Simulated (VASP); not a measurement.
Wanted: the native input for a VASP 6.6.1 run.

| Item | Value |
| --- | --- |
| Task | single point |
| Functional | PBEsol |
| Potentials or basis | VASP PAW PBE potentials, release 64 (Fe, O) |
| Cutoff | 520 eV |
| k mesh | 12 × 12 × 12 |
| Occupations | fermi-dirac, width 0.05 eV |
| Spin | no spin polarisation |
| Dipole correction | no |
| Further INCAR settings | ALGO = Normal; EDIFF = 1e-06; NBANDS = 14 |

The structure of FeO lies in POSCAR:

```
FeO
1.0
   -1.6021034130      1.6021034130      2.0833922500
    1.6021034130     -1.6021034130      2.0833922500
    1.6021034130      1.6021034130     -2.0833922500
Fe O
1 1
Direct
    0.0000000000      0.0000000000      0.0000000000
    0.5000000000      0.5000000000      0.0000000000
```

These files were run (other wordings do the same):

INCAR

```
ALGO = Normal ; EDIFF = 1E-6
ENCUT = 520 ; GGA = PS
ISIF = 2 ; ISMEAR = -1
LASPH = T ; LCHARG = F
LREAL = F ; LWAVE = F
NBANDS = 14 ; NELM = 60
PREC = Accurate ; SIGMA = 0.05
```

KPOINTS

```
k-points
0
Gamma
  12 12 12
```

Potentials or basis: VASP PAW PBE potentials, release 64 (Fe, O).

Command:

```bash
$ cat potpaw_PBE.64/Fe/POTCAR potpaw_PBE.64/O/POTCAR > POTCAR
$ mpirun -np 1 vasp_std > vasp.out
```

It gave:

```yaml
Pressure: -36.7 GPa
Band_gap_on_the_k_mesh: zero (bands 7 and 8 overlap by 0.90 eV)
```

Caveat: the cell stands under tension; the PAW data sets were made with another functional, which shifts forces and pressure a little; the run has no spin polarisation; semilocal functionals often make such compounds metallic where correlation or magnetic order opens a gap, which also shifts bond lengths.

Run time: 20 s on 1 thread of Intel(R) Xeon(R) 6975P-C (Granite Rapids), on a shared host, peak memory 0.17 GiB.
